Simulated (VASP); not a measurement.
# Li: relaxation of cell and atoms with LDA

Li:

```xyz
1
Lattice="0.0000 2.1187 2.1187 2.1187 0.0000 2.1187 2.1187 2.1187 0.0000" Properties=species:S:1:pos:R:3 pbc="T T T"
Li    0.0000    0.0000    0.0000
```

This isn't the form of Li at room conditions, which is bcc.

```json
{"Program": "VASP 6.6.1", "Task": "relaxation of cell and atoms", "Functional": "LDA", "Potentials or basis": "VASP PAW LDA potentials, release 64 (Li_sv)", "Cutoff": "750 eV", "k mesh": "16 × 16 × 16", "Occupations": "fermi-dirac, width 0.1 eV", "Spin": "no spin polarisation", "Dipole correction": "no", "Further INCAR settings": "ALGO = Normal; EDIFF = 1e-07; IBRION = 2; EDIFFG = -0.005; NSW = 60; ISIF = 3"}
```

```yaml
Relaxed_volume: 18.77 Å³/atom
Relaxed_cell: a = 2.983 Å, b = 2.983 Å, c = 2.983 Å, α = 60.00°, β = 60.00°, γ = 60.00°
Space_group_after_relaxing_to_0.1_Å: Fm-3m (No. 225)
Energy_gained_by_relaxing: 0.2 meV/atom
Ionic_steps: 4
Pressure_after_relaxing: 0.0 GPa
Band_gap_on_the_k_mesh: zero (an odd number of electrons rules out a gap without spin polarisation)
```

The path:
```
step  energy change (eV)  largest force (eV/Å)  pressure (GPa)  volume (Å³)
   1              0.0000                0.0000           -0.20        19.02
   2             -0.0001                0.0000           -0.15        18.96
   3             -0.0001                0.0000           -0.05        18.83
   4             -0.0002                0.0000            0.00        18.77
```

Final structure:
```cif
data_structure
_symmetry_space_group_name_H-M 'P 1'
_symmetry_Int_Tables_number 1
_cell_length_a 2.9833
_cell_length_b 2.9833
_cell_length_c 2.9833
_cell_angle_alpha 60.000
_cell_angle_beta 60.000
_cell_angle_gamma 60.000
_cell_volume 18.77
loop_
_atom_site_label
_atom_site_type_symbol
_atom_site_fract_x
_atom_site_fract_y
_atom_site_fract_z
_atom_site_occupancy
Li1 Li 0.00000 0.00000 0.00000 1
```

Levels at points of the mesh, in eV from the Fermi level:
| k point | band 1 | band 2 | band 3 | band 4 | band 5 |
| --- | --- | --- | --- | --- | --- |
| (0.00, 0.00, 0.00) | -45.49 | -3.59 | 14.91 | 14.91 | 14.91 |
| (0.50, 0.00, 0.00) | -45.46 | -0.05 | 3.22 | 13.12 | 13.12 |
| (0.50, 0.50, 0.00) | -45.45 | 1.56 | 5.05 | 8.76 | 8.76 |

Wall time 46 s on 1 thread of Intel Xeon 8481C (shared host), peak memory 0.14 GiB.
